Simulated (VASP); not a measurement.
Wanted: the native input for a VASP 6.6.1 run.

- Task: single point
- Functional: PBE
- Potentials or basis: VASP PAW PBE potentials, release 64 (Al, P)
- Cutoff: 520 eV
- k mesh: 2 × 2 × 2
- Occupations: fermi-dirac, width 0.1 eV
- Spin: no spin polarisation
- Dipole correction: no
- Further INCAR settings: LREAL = Auto; ALGO = Normal; EDIFF = 1e-07; NBANDS = 72

The structure of Al32P (a cell with a defect) lies in POSCAR:

```
Al32P
1.0
    8.1000000000      0.0000000000      0.0000000000
    0.0000000000      8.1000000000      0.0000000000
    0.0000000000      0.0000000000      8.1000000000
Al P
32 1
Direct
    0.5210370370     -0.0097037037     -0.0222962963
    0.7863086420      0.2343703704      0.0017037037
    0.7540493827      0.0017777778      0.2590123457
    0.0218024691     -0.0177777778     -0.0066049383
    0.2111358025      0.2643703704     -0.0056543210
    0.5212716049      0.4509629630     -0.0199259259
    0.7742345679      0.7468395062     -0.0086419753
    0.2108148148      0.0305679012      0.2449135802
    0.4562592593      0.2619506173      0.2351111111
    0.7431234568      0.4736172840      0.2707654321
    0.4782345679     -0.0054320988      0.4995061728
    0.7692962963      0.2449629630      0.4907037037
    0.7781604938     -0.0079012346      0.7735061728
    0.0212469136      0.5152962963     -0.0395555556
    0.2572222222      0.7837037037      0.0057530864
   -0.0139259259      0.2175061728      0.2429259259
    0.1655432099      0.4657777778      0.2548271605
    0.4839382716      0.8384444444      0.2556790123
    0.0213950617      0.0037407407      0.5156543210
    0.2429382716      0.2695185185      0.4716543210
    0.5206049383      0.4682839506      0.5322098765
    0.7694444444      0.7580370370      0.4715679012
    0.2594938272     -0.0211481481      0.7562592593
    0.4778024691      0.2244691358      0.7435061728
    0.7706172840      0.4814074074      0.7815308642
    0.0185432099      0.7405802469      0.2638518519
    0.0082345679      0.5311728395      0.5374074074
    0.2863209877      0.7282469136      0.5112716049
    0.0322098765      0.2312098765      0.7536913580
    0.2703333333      0.5161851852      0.7627407407
    0.5015802469      0.7563333333      0.7425432099
    0.0440246914      0.7420740741      0.7500987654
    0.4344074074      0.5653086420      0.2415185185
```

The input as run:

INCAR

```
PREC = Accurate
ENCUT = 520
EDIFF = 1E-7
ISMEAR = -1
SIGMA = 0.1
LREAL = Auto
LASPH = T
NELM = 60
ALGO = Normal
ISIF = 2
LWAVE = F
LCHARG = F
GGA = PE
NBANDS = 72
```

KPOINTS

```
regular mesh
0
Gamma
  2 2 2
```

Potentials or basis: VASP PAW PBE potentials, release 64 (Al, P).

Launch:

```bash
$ cat potpaw_PBE.64/Al/POTCAR potpaw_PBE.64/P/POTCAR > POTCAR
$ mpirun -np 1 vasp_std > vasp.out
```

It gave:

| Property | Result |
| --- | --- |
| Pressure | 7.7 GPa |
| Largest force | 2.394 eV/Å |
| Band gap on the k mesh | zero (an odd number of electrons rules out a gap without spin polarisation) |

Caveat: the k points lie up to 0.39 Å⁻¹ apart, too coarse for converged energies and pressures of a metal.

Wall time 3.4 min on 1 thread of Intel(R) Xeon(R) 6975P-C (Granite Rapids), with other jobs on the host, peak memory 0.55 GiB.
